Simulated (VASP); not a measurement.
# GdO (F-43m) in VASP: further runs

GdO is run at these levels: r2SCAN; tasks: single point.

All numbers are computed with VASP 6.6.1; they aren't measurements. Logs are shortened: lines on timing, memory, paths and dates and some standing lists are left out, and cuts for length are marked.

### Step 1. The cell of the first run

It takes space group F-43m (No. 216, cubic). Conventional cell: a = 5.400 Å, b = 5.400 Å, c = 5.400 Å, α = 90.00°, β = 90.00°, γ = 90.00°. Within 3.1 Å of Gd (site symmetry -43m) lie 4 O at 2.34 Å. O (site symmetry -43m) has 4 Gd at 2.34 Å within 3.1 Å.

### Step 2. Single point, r2SCAN, collinear spin, ferromagnetic start

Input file POSCAR:

```
GdO
1.0
    5.4000000000      2.7000000000      2.7000000000
    2.7000000000      5.4000000000      2.7000000000
    2.7000000000      2.7000000000      5.4000000000
Gd O
2 2
Direct
    0.0000000000      0.0000000000      0.0000000000
    0.5000000000      0.5000000000      0.5000000000
    0.3750000000      0.3750000000      0.3750000000
    0.8750000000      0.8750000000      0.8750000000
```

Input file INCAR.step1:

```
ALGO = Normal ; EDIFF = 1E-4
ENCUT = 520 ; GGA = PE
ISMEAR = -1 ; ISPIN = 2
LASPH = True ; LCHARG = False
LMAXMIX = 6 ; LREAL = False
LWAVE = True ; MAGMOM = 7 7 0 0
NBANDS = 36 ; NELM = 150
PREC = Accurate ; SIGMA = 0.1
```

Input file INCAR.step2:

```
ALGO = Normal ; EDIFF = 1E-6
ENCUT = 520 ; ISIF = 2
ISMEAR = -1 ; ISPIN = 2
ISTART = 1 ; LASPH = True
LCHARG = True ; LELF = True
LMAXMIX = 6 ; LMIXTAU = True
LORBIT = 11 ; LREAL = False
LVHAR = True ; LWAVE = False
MAGMOM = 7 7 0 0 ; METAGGA = R2SCAN
NBANDS = 36 ; NELM = 150
PREC = Accurate ; SIGMA = 0.1
```

Input file KPOINTS:

```
k-points
0
Gamma
  6 6 6
```

Potentials or basis: VASP PAW PBE potentials, release 64 (Gd, O).

Run with:

```console
cat potpaw_PBE.64/Gd/POTCAR potpaw_PBE.64/O/POTCAR > POTCAR
cp INCAR.step1 INCAR
mpirun -np 1 vasp_std > vasp.out
cp INCAR.step2 INCAR
mpirun -np 1 vasp_std > vasp.out
```

OUTCAR:

```text
EDIFF = 1E-6
   ENCUT = 520
   ISIF = 2
   ISMEAR = -1
   ISPIN = 2
   ISTART = 1
   LASPH = True
   LORBIT = 11
   LREAL = False
   METAGGA = R2SCAN
   NELM = 150
   PREC = Accurate

 ion  position               nearest neighbor table
   1  0.000  0.000  0.000-   4 2.34   3 2.34   3 2.34   3 2.34
   2  0.500  0.500  0.500-   3 2.34   4 2.34   4 2.34   4 2.34
   3  0.375  0.375  0.375-   2 2.34   1 2.34   1 2.34   1 2.34
   4  0.875  0.875  0.875-   1 2.34   2 2.34   2 2.34   2 2.34

  LATTYP: Found a trigonal (rhomboedric) cell.
 ALAT       =     6.6136223055
 COS(alpha) =     0.8333333333

  Lattice vectors:

 A1 = (   5.4000000000,   2.7000000000,   2.7000000000)
 A2 = (   2.7000000000,   5.4000000000,   2.7000000000)
 A3 = (   2.7000000000,   2.7000000000,   5.4000000000)

Analysis of symmetry for initial positions (statically):
=====================================================================
 Subroutine PRICEL returns following result:

  LATTYP: Found a face centered cubic cell.
 ALAT       =     5.4000000000
[... 12 lines left out ...]
 Subroutine GETGRP returns: Found  6 space group operations
 (whereof  6 operations were pure point group operations)
 out of a pool of 12 trial point group operations.

The static configuration has the point symmetry C_3v.

Analysis of symmetry for dynamics (positions and initial velocities):
=====================================================================
 Subroutine PRICEL returns following result:

  LATTYP: Found a face centered cubic cell.
 ALAT       =     5.4000000000
[... 12 lines left out ...]
 Subroutine GETGRP returns: Found  6 space group operations
 (whereof  6 operations were pure point group operations)
 out of a pool of 12 trial point group operations.

The dynamic configuration has the point symmetry C_3v.

Analysis of structural, dynamic, and magnetic symmetry:
=====================================================================
 Subroutine PRICEL returns following result:

  LATTYP: Found a face centered cubic cell.
 ALAT       =     5.4000000000
[... 12 lines left out ...]
 Subroutine GETGRP returns: Found  6 space group operations
 (whereof  6 operations were pure point group operations)
 out of a pool of 12 trial point group operations.

The overall configuration has the point symmetry C_3v.

 Subroutine INISYM returns: Found  6 space group operations
 (whereof  6 operations are pure point group operations),
 and found     2 'primitive' translations

----------------------------------------------------------------------------------------

                                     Primitive cell

  volume of cell :      39.3660

  direct lattice vectors                    reciprocal lattice vectors
     0.000000000 -2.700000000  2.700000000     0.185185185 -0.185185185  0.185185185
    -2.700000000  0.000000000  2.700000000    -0.185185185  0.185185185  0.185185185
    -2.700000000 -2.700000000  0.000000000    -0.185185185 -0.185185185 -0.185185185

  length of vectors
     3.818376618  3.818376618  3.818376618     0.320750150  0.320750150  0.320750150

  position of ions in fractional coordinates (direct lattice)
     0.000000000  0.000000000  0.000000000
     0.750000000  0.750000000  0.750000000

  ion indices of the primitive-cell ions
   primitive index   ion index
                 1           1
                 2           4

----------------------------------------------------------------------------------------

 KPOINTS: k-points

Automatic generation of k-mesh.
 Grid dimensions read from file:
 generate k-points for:    6    6    6

 Generating k-lattice:

  Cartesian coordinates                     Fractional coordinates (reciprocal lattice)
     0.046296296 -0.015432099 -0.015432099     0.166666667  0.000000000  0.000000000
    -0.015432099  0.046296296 -0.015432099     0.000000000  0.166666667  0.000000000
    -0.015432099 -0.015432099  0.046296296     0.000000000  0.000000000  0.166666667

  Length of vectors
     0.051182481  0.051182481  0.051182481

  Shift w.r.t. Gamma in fractional coordinates (k-lattice)
     0.000000000  0.000000000  0.000000000

 Subroutine IBZKPT returns following result:
 ===========================================

 Found     32 irreducible k-points:

 Following reciprocal coordinates:
            Coordinates               Weight
  0.000000  0.000000  0.000000      1.000000
  0.166667  0.000000  0.000000      6.000000
  0.333333  0.000000  0.000000      6.000000
  0.500000  0.000000  0.000000      3.000000
  0.166667  0.166667 -0.000000      6.000000
  0.333333  0.166667 -0.000000     12.000000
[... 16 lines left out ...]
  0.500000  0.500000  0.166667      6.000000
 -0.333333  0.500000  0.166667     12.000000
 [... further k-points ...]
   k-points           NKPTS =     32   k-points in BZ     NKDIM =     32   number of bands    NBANDS=     36
   number of dos      NEDOS =    301   number of ions     NIONS =      4
   total plane-waves  NPLWV = 125000
   dimension x,y,z NGX =    50 NGY =   50 NGZ =   50
   dimension x,y,z NGXF=   100 NGYF=  100 NGZF=  100
   ions per type =               2   2
   NGX,Y,Z   is equivalent  to a cutoff of  12.57, 12.57, 12.57 a.u.
   NGXF,Y,Z  is equivalent  to a cutoff of  25.14, 25.14, 25.14 a.u.
 SYSTEM =  unknown system
   PREC   = accura    normal or accurate (medium, high low for compatibility)
   ISTART =      1    job   : 0-new  1-cont  2-samecut
   ICHARG =      0    charge: 1-file 2-atom 10-const
   ISPIN  =      2    spin polarized calculation?
   LNONCOLLINEAR =      F non collinear calculations
   LSORBIT =      F    spin-orbit coupling
   LASPH  =      T    aspherical Exc in radial PAW
   ENCUT  =  520.0 eV  38.22 Ry    6.18 a.u.  12.30 12.30 12.30*2*pi/ulx,y,z
   NELM   =    150;   NELMIN=  2; NELMDL=  0     # of ELM steps
   EDIFF  = 0.1E-05   stopping-criterion for ELM
   LREAL  =      F    real-space projection
   EDIFFG = 0.1E-04   stopping-criterion for IOM
   NSW    =      0    number of steps for IOM
   IBRION =     -1    ionic relax: 0-MD 1-quasi-New 2-CG
   NFREE  =      0    steps in history (QN), initial steepest desc. (CG)
   ISIF   =      2    stress and relaxation
   ISYM   =      2    0-nonsym 1-usesym 2-fastsym
   POTIM  = 0.5000    time-step for ionic-motion
   TEBEG  =    0.0;   TEEND  =   0.0 temperature during run
   PSTRESS=    0.0 pullay stress
   NELECT =      48.0000    total number of electrons
   NUPDOWN=      -1.0000    fix difference up-down
   EMIN   =  10.00;   EMAX   =-10.00  energy-range for DOS
   EFERMI =   0.00;   METHOD = LEGACY
   ISMEAR =    -1;   SIGMA  =   0.10  broadening in eV -4-tet -1-fermi 0-gaus
   EFERMI_NEDOS =   21; number of points for ismear=-14 and -15
   IALGO  =     38    algorithm
   IMIX   =      4    mixing-type and parameters
     AMIX     =   0.40;   BMIX     =  1.00
     AMIX_MAG =   1.60;   BMIX_MAG =  1.00
  volume/ion in A,a.u.               =      19.68       132.83
  Fermi-wavevector in a.u.,A,eV,Ry     =   1.388156  2.623234 26.218100  1.926976
  Thomas-Fermi vector in A             =   2.512309
   LORBIT       =     11    0 simple, 1 ext, 2 COOP (PROOUT), +10 PAW based schemes
   METAGGA = R2SCAN    functional components
   LHFCALC =     F    Hartree Fock is set to
   AEXX    =    0.0000 exact exchange contribution
   IVDW    =     0    specifies the selected vdW correction
   LEPSILON=     F    determine dielectric tensor
   LRPA    =     F    only Hartree local field effects (RPA)
 spin polarized calculation
  energy-cutoff  :      520.00
  volume of cell :       78.73
 maximum number of plane-waves:      2138
 NGX is ok and might be reduce to    50
   NGX = 25   NGY = 25   NGZ = 25

 number of electron      47.9999996 magnetization      15.8113103

 Free energy of the ion-electron system (eV)
  ---------------------------------------------------
  ext. energy  EPLUGINS =         0.00000000
  ---------------------------------------------------
  free energy    TOTEN  =      -105.79605655 eV

  energy without entropy =     -105.76172808  energy(sigma->0) =     -105.77889232

 E-fermi :   4.0128     XC(G=0): -10.6654

 val. band max:        3.9720649555   @ k =   0.1667   0.1667   0.1667
 cond. band min:       4.0338763222   @ k =   0.3333   0.1667   0.1667
 fundamental gap:      0.0618113667
 Fermi energy:         4.0128462073

 spin component 1

 k-point     1 :       0.0000    0.0000    0.0000
  band No.  band energies     occupation
      1     -43.5901      1.00000
      2     -43.5520      1.00000
      3     -20.9892      1.00000
      4     -20.1653      1.00000
      5     -20.1653      1.00000
      6     -20.0904      1.00000
[... 925 lines left out ...]
     35       6.8274      0.00000
     36       7.5232      0.00000

 [... further k-points ...]

 spin component 2

 k-point     1 :       0.0000    0.0000    0.0000
  band No.  band energies     occupation
      1     -39.7232      1.00000
      2     -39.6697      1.00000
      3     -18.9791      1.00000
      4     -17.4424      1.00000
      5     -17.4424      1.00000
      6     -17.3437      1.00000
[... 925 lines left out ...]
     35       8.1420      0.00000
     36       8.9420      0.00000

 [... further k-points ...]
[... 5 lines left out ...]
  --------------------------------------------------------------------------------------
  -------------------------------------------------------------------------------------
  Total       -1.1358418     -1.1358418     -1.1358418     -0.0070831     -0.0070831     -0.0070831
  in kB      -23.1141078    -23.1141078    -23.1141078     -0.1441403     -0.1441403     -0.1441403
  external PRESSURE =     -23.1141078 kB  Pullay stress =       0.0000000 kB

 VOLUME and BASIS-vectors are now :
 -----------------------------------------------------------------------------
  energy-cutoff  :      520.00
  volume of cell :       78.73
      direct lattice vectors                 reciprocal lattice vectors
     5.400000000  2.700000000  2.700000000     0.277777778 -0.092592593 -0.092592593
     2.700000000  5.400000000  2.700000000    -0.092592593  0.277777778 -0.092592593
     2.700000000  2.700000000  5.400000000    -0.092592593 -0.092592593  0.277777778

 POSITION                                       TOTAL-FORCE (eV/Angst)
 -----------------------------------------------------------------------------------
      0.00000      0.00000      0.00000         0.003227      0.003227      0.003227
      5.40000      5.40000      5.40000         0.003227      0.003227      0.003227
      4.05000      4.05000      4.05000        -0.003227     -0.003227     -0.003227
      9.45000      9.45000      9.45000        -0.003227     -0.003227     -0.003227
 -----------------------------------------------------------------------------------
    total drift:                               -0.001117     -0.001117     -0.001117

  FREE ENERGIE OF THE ION-ELECTRON SYSTEM (eV)
  ---------------------------------------------------
  free  energy   TOTEN  =      -105.7960565471 eV

  energy  without entropy=     -105.7617280841  energy(sigma->0) =     -105.77889232

 total charge

# of ion       s       p       d       f       tot
--------------------------------------------------
    1        2.037   5.666   0.483   6.982  15.169
    2        2.037   5.666   0.483   6.982  15.169
    3        1.571   3.463   0.000   0.000   5.034
    4        1.571   3.463   0.000   0.000   5.034
--------------------------------------------------
tot          7.216  18.259   0.966  13.964  40.406

 magnetization (x)

# of ion       s       p       d       f       tot
--------------------------------------------------
    1       -0.000  -0.104   0.201   6.882   6.978
    2       -0.000  -0.104   0.201   6.882   6.978
    3        0.006   0.016   0.000   0.000   0.022
    4        0.006   0.016   0.000   0.000   0.022
--------------------------------------------------
tot          0.011  -0.176   0.401  13.763  14.000
```

Run time: 24 min. Hardware: 1 thread of Intel Xeon 6975P-C (Granite Rapids), shared host; peak memory 0.59 GiB.

Results:

| Quantity | Value |
| --- | --- |
| Free energy | -105.7961 eV |
| Pressure | -2.3 GPa |
| Net moment | 15.81 μB per cell |
| Site moments | Gd +6.98; O +0.02 μB |
| Valence electrons inside the program's atomic spheres | Gd 15.17; O 5.03 |

Caveat: the PAW data sets were made with another functional, which shifts forces and pressure a little; spin-orbit coupling is left out, which moves the levels of the heavy elements; without U or exact exchange the f levels are misplaced, which can close gaps and shift moments and volumes.

### Step 3. Single point, r2SCAN, collinear spin, ferromagnetic start

POSCAR is that of step 2.

Input file INCAR.step1:

```
PREC = Accurate
ENCUT = 520
ISMEAR = -1
SIGMA = 0.1
LREAL = F
LASPH = T
NELM = 150
ISPIN = 2
MAGMOM = 0.21 0.21 0 0
LMAXMIX = 6
NBANDS = 36
GGA = PE
ALGO = Normal
EDIFF = 1E-4
LWAVE = T
LCHARG = F
```

Input file INCAR.step2:

```
PREC = Accurate
ENCUT = 520
EDIFF = 1E-6
ISMEAR = -1
SIGMA = 0.1
LREAL = F
LASPH = T
NELM = 150
ALGO = Normal
ISIF = 2
LWAVE = F
LCHARG = F
ISPIN = 2
MAGMOM = 0.21 0.21 0 0
LORBIT = 11
LMAXMIX = 6
METAGGA = R2SCAN
LMIXTAU = T
NBANDS = 36
ISTART = 1
```

Input file KPOINTS:

```
Automatic mesh
0
Gamma
  6 6 6
```

Potentials or basis: VASP PAW PBE potentials, release 64 (Gd, O).

Run with:

```console
cat potpaw_PBE.64/Gd/POTCAR potpaw_PBE.64/O/POTCAR > POTCAR
cp INCAR.step1 INCAR
mpirun -np 1 vasp_std > vasp.out
cp INCAR.step2 INCAR
mpirun -np 1 vasp_std > vasp.out
```

Run time: 61 min. Hardware: 1 thread of AMD EPYC 9R45 (Zen 5), shared host; peak memory 0.55 GiB.

Results (log left out):

- Free energy: -105.5324 eV
- Pressure: -2.7 GPa
- Net moment: 12.13 μB per cell
- Site moments: Gd +6.49; O -0.11 μB
- Valence electrons inside the program's atomic spheres: Gd 15.20; O 5.03

Levels at points of the mesh, in eV from the Fermi level:
Spin up:
| k point | band 26 | band 27 | band 28 | band 29 | band 30 | band 31 | band 32 | band 33 | band 34 | band 35 |
| --- | --- | --- | --- | --- | --- | --- | --- | --- | --- | --- |
| (0.00, 0.00, 0.00) | -4.98 | -4.98 | -4.83 | -4.83 | -4.82 | -0.95 | 1.57 | 2.96 | 2.96 | 2.99 |
| (0.50, 0.00, 0.00) | -5.05 | -4.62 | -4.62 | -4.54 | -4.54 | 0.88 | 0.88 | 1.79 | 1.79 | 3.49 |
| (0.50, 0.50, 0.00) | -4.83 | -4.83 | -4.82 | -4.39 | -4.39 | 0.63 | 1.50 | 1.57 | 2.96 | 2.96 |
| (0.50, 0.50, 0.50) | -5.02 | -4.87 | -4.87 | -4.87 | -4.87 | 0.69 | 0.69 | 2.60 | 2.60 | 2.60 |
Spin down:
```csv
k point,band 16,band 17,band 18,band 19,band 20,band 21
"(0.00, 0.00, 0.00)",-5.49,-2.38,-0.17,1.36,1.51,1.51
"(0.50, 0.00, 0.00)",-5.13,-0.37,-0.37,1.13,1.13,1.59
"(0.50, 0.50, 0.00)",-4.78,-0.62,-0.17,0.95,1.36,1.58
"(0.50, 0.50, 0.50)",-5.69,-0.85,-0.85,1.44,1.44,1.54
```

Caveat: the PAW data sets were made with another functional, which shifts forces and pressure a little; spin-orbit coupling is left out, which moves the levels of the heavy elements; without U or exact exchange the f levels are misplaced, which can close gaps and shift moments and volumes. With open d or f shells a metallic result of r2SCAN can be an artefact of self-interaction; +U or a hybrid may open a gap.
